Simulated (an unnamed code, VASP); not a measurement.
**GaMo: VASP beside the unnamed code**

```
CELL_PARAMETERS angstrom
2.87603 0.00000 0.00000
-1.43801 2.49071 0.00000
0.00000 0.00000 4.36958
ATOMIC_POSITIONS crystal
Ga 0.00000 0.00000 0.00000
Mo 0.66667 0.33333 0.50000
```

Alike in both runs: functional PBE; k mesh 6 × 6 × 6; occupations gaussian, width 0.1 eV; no spin polarisation.

The unnamed code relaxed the structure, and its values are those at the end. VASP's run is a single point on that final structure, the one shown.

|  | VASP | unnamed code |
| --- | --- | --- |
| version | VASP 6.6.1 | unnamed code |
| potentials or method | VASP PAW PBE potentials, release 64 (Ga_d, Mo_sv) | scalar-relativistic, plane waves, PAW |
| plane-wave cutoff (eV) | 520 | 420 |
| valence electrons in the cell | 27 | 27 |

|  | VASP | unnamed code | unnamed code less VASP |
| --- | --- | --- | --- |
| gap on the k mesh at the Fermi level (eV) | none | none | - |
| pressure (GPa) | 0.2 | -0.1 | -0.35 |

A gap of «none» marks a metal or a gap that the smearing closes.

The k mesh is coarse, so the values compare programs but aren't converged.

Run times:

|  | VASP | unnamed code |
| --- | --- | --- |
| wall time | not given | 44 s |
| run on | 1 core | 1 thread |
| processor | Intel Xeon 6975P-C (Granite Rapids) | Arm Neoverse V1 |
| launch command | `mpirun -np 1 vasp_std > vasp.out` | `dft run input.yaml --threads 1 --pin off --max-ram 2560MiB --backend cpu --events-out ev --progress --plain --runs-dir out` |

Each time is that of a single run on a shared host, so it is rough. The unnamed code's time covers its whole relaxation, of 18 steps. The unnamed code was a development build. These times show the scale of the cost.
